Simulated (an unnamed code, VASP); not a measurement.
**PtS2 in VASP and in the unnamed code**

The input INCAR:

```
PREC = Accurate
ENCUT = 400
EDIFF = 1E-6
ISMEAR = 0
SIGMA = 0.05
LREAL = False
LASPH = True
NELM = 120
ALGO = Normal
ISIF = 2
LWAVE = False
LCHARG = True
LDIPOL = True
IDIPOL = 3
DIPOL = 0.5 0.5 0.291
GGA = PE
IVDW = 12
LELF = True
LVHAR = True
LVACPOTAV = True
NBANDS = 18
GGA_COMPAT = False
NELMDL = -8
```

File KPOINTS:

```
regular mesh
0
Gamma
  9 9 1
```

POSCAR

```
PtS2
1.0
    3.5412336159      0.0000000000      0.0000000000
   -1.7706168079      3.0667982721      0.0000000000
    0.0000000000      0.0000000000     17.9838944512
Pt S
1 2
Direct
    0.0000000000      0.0000000000      0.2914800929
    0.3333333333      0.6666666667      0.3605389516
    0.6666666667      0.3333333333      0.2224212342
```

Input for the unnamed code:

```yaml
crystal:
  lattice:
    - [3.5412336159, 0.0, 0.0]
    - [-1.7706168079, 3.0667982721, 0.0]
    - [0.0, 0.0, 17.9838944512]
  atoms:
    - { symbol: Pt, position: [0.0, 0.0, 0.2914800929] }
    - { symbol: S, position: [0.3333333333, 0.6666666667, 0.3605389516] }
    - { symbol: S, position: [0.6666666667, 0.3333333333, 0.2224212342] }
basis:
  ecutwfc: 420
kpoints:
  mp_grid: { grid: [9, 9, 1] }
hamiltonian:
  xc: pbe
  dispersion: d3bj
scf:
  occupations: { method: gaussian, width: 0.05 }
output:
  forces: true
  eigenvalues: true
efield:
  axis: 3
  dipole_correction: true
  ramp_width: 0.04
```

Alike in both runs: task single point; functional PBE; dispersion D3(BJ); k mesh 9 × 9 × 1; occupations gaussian, width 0.05 eV; no spin polarisation.

|  | VASP | unnamed code |
| --- | --- | --- |
| version | VASP 6.6.1 | unnamed code |
| potentials or method | VASP PAW PBE potentials, release 64 (Pt, S), cutoff 400 eV | scalar-relativistic, plane waves, PAW |
| valence electrons in the cell | 22 | 30 |

```tsv
	VASP	unnamed code	unnamed code less VASP
gap on the k mesh at the Fermi level (eV)	1.84	1.84	-0.002
least direct gap on the mesh (eV)	1.92	1.92	-0.003
rms of the force components (eV/Å)	0.018	0.000	-0.0182
```

Atom by atom the forces differ by 0.018 eV/Å (rms over components). VASP's potentials hold 22 valence electrons a cell and the unnamed code's 30, so a difference there can come from the potentials and not from the codes.

Neither program's run includes spin-orbit coupling.

Run times:

- unnamed code: 5.2 s of wall time on 1 thread of an Intel Xeon Platinum 8259CL (Skylake/Cascade Lake), started by `dft run input.yaml --threads 1 --pin off --max-ram 3072MiB --backend cpu --events-out ev --progress --plain --runs-dir out`.

Each run was timed once on a host shared with other jobs, which can slow it. A time includes anything else that the run computed. The unnamed code was a development build. These times show the scale of the cost.
